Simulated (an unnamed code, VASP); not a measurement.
## RbSrCl3: VASP beside the unnamed code

INCAR

```
SYSTEM = RbSrCl3
PREC     = Accurate       ! precision mode
ENCUT    = 520            ! plane-wave cutoff, eV
EDIFF    = 1E-6           ! SCF threshold, eV
ISMEAR   = 0              ! smearing method
SIGMA    = 0.05           ! smearing width, eV
LREAL    = .False.        ! projectors in reciprocal space
LASPH    = .True.         ! aspherical terms in the spheres
NELM     = 80             ! most SCF steps
ALGO     = Normal         ! electronic algorithm
ISIF     = 2              ! what is computed and relaxed
LWAVE    = .False.        ! write WAVECAR
LCHARG   = .True.         ! write CHGCAR
LELF     = .True.         ! ELF
LVHAR    = .True.       
NBANDS   = 28             ! bands
```

The input KPOINTS:

```
Automatic mesh
0
Gamma
  4 4 4
  0 0 0
```

POSCAR

```
RbSrCl3
1.0
    5.6963040000      0.0000000000      0.0000000000
    0.0000000000      5.6963040000      0.0000000000
    0.0000000000      0.0000000000      5.6963040000
Rb Sr Cl
1 1 3
Direct
    0.5000000000      0.5000000000      0.4122237858
    0.0000000000      0.0000000000      0.0000000000
    0.5000000000      0.0000000000      0.0000000000
    0.0000000000      0.5000000000      0.0000000000
    0.0000000000      0.0000000000      0.5000000000
```

Input for the unnamed code:

```yaml
crystal:
  lattice:
    - [5.696304, 0.0, 0.0]
    - [0.0, 5.696304, 0.0]
    - [0.0, 0.0, 5.696304]
  atoms:
    - { symbol: Rb, position: [0.5, 0.5, 0.4122237858] }
    - { symbol: Sr, position: [0.0, 0.0, 0.0] }
    - { symbol: Cl, position: [0.5, 0.0, 0.0] }
    - { symbol: Cl, position: [0.0, 0.5, 0.0] }
    - { symbol: Cl, position: [0.0, 0.0, 0.5] }
basis:
  ecutwfc: 420
kpoints:
  mp_grid: { grid: [4, 4, 4] }
hamiltonian:
  xc: lda
scf:
  occupations: { method: gaussian, width: 0.05 }
output:
  forces: true
  stress: true
  eigenvalues: true
```

Change from the starting cell: all Rb atoms moved -0.500 Å, as atom 1 along Cartesian [0 0 1].

Alike in both runs: task single point; functional LDA; k mesh 4 × 4 × 4; occupations gaussian, width 0.05 eV; no spin polarisation.

```csv
,VASP,unnamed code
version,VASP 6.6.1,unnamed code
potentials or method,"VASP PAW LDA potentials, release 64 (Rb_sv, Sr_sv, Cl)","scalar-relativistic, plane waves, PAW"
plane-wave cutoff (eV),520,420
valence electrons in the cell,40,40
```

The unnamed code gave:

* gap on the k mesh at the Fermi level (eV): 4.27
* least direct gap on the mesh (eV): 4.50
* pressure (GPa): -2.2
* rms of the force components (eV/Å): 0.074

Problem. Estimate VASP's values.

Solution. gap on the k mesh at the Fermi level (eV): 4.28; least direct gap on the mesh (eV): 4.50; pressure (GPa): -2.1; rms of the force components (eV/Å): 0.073.

LDA's correlation is that of Perdew and Zunger in VASP and of Perdew and Wang (1992) in the unnamed code. Atom by atom the forces differ by 0.001 eV/Å (rms over components).
